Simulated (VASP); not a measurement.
Rh:

```
CELL_PARAMETERS angstrom
-1.52010 1.52010 1.52010
1.52010 -1.52010 1.52010
1.52010 1.52010 -1.52010
ATOMIC_POSITIONS crystal
Rh 0.00000 0.00000 0.00000
```

This isn't the form of Rh at room conditions, which is fcc.

| Quantity | Value |
| --- | --- |
| Program | VASP 6.6.1 |
| Task | relaxation of cell and atoms |
| Functional | PBE |
| Potentials or basis | VASP PAW PBE potentials, release 64 (Rh_pv) |
| Cutoff | 500 eV |
| k mesh | 20 × 20 × 20 |
| Occupations | fermi-dirac, width 0.05 eV |
| Spin | no spin polarisation |

At the start: pressure 7.5 GPa; volume 14.05 Å³/atom.

How do energy, volume and symmetry change on relaxing?

Over 4 steps the energy falls by 9.6 meV/atom and the volume is 14.47 Å³/atom (+3.0 %); space group Im-3m (No. 229, to 0.1 Å) before and after.

Step by step:
```tsv
step	energy change (eV)	largest force (eV/Å)	pressure (GPa)	volume (Å³)
1	0.0000	0.0000	7.48	14.05
2	0.0305	0.0000	-12.64	15.43
3	-0.0096	0.0000	-0.14	14.48
4	-0.0096	0.0000	-0.01	14.47
```

Final structure:
```cif
data_structure
_symmetry_space_group_name_H-M 'P 1'
_symmetry_Int_Tables_number 1
_cell_length_a 2.6591
_cell_length_b 2.6591
_cell_length_c 2.6591
_cell_angle_alpha 109.471
_cell_angle_beta 109.471
_cell_angle_gamma 109.471
_cell_volume 14.47
loop_
_atom_site_label
_atom_site_type_symbol
_atom_site_fract_x
_atom_site_fract_y
_atom_site_fract_z
_atom_site_occupancy
Rh1 Rh 0.00000 0.00000 0.00000 1
```

The PBE cell relaxation behind this needed 65 s of wall time on one MPI rank of AMD EPYC 7R43 (Zen 3). Launch command: `mpirun -np 1 vasp_std > vasp.out`. The host was shared with other jobs.
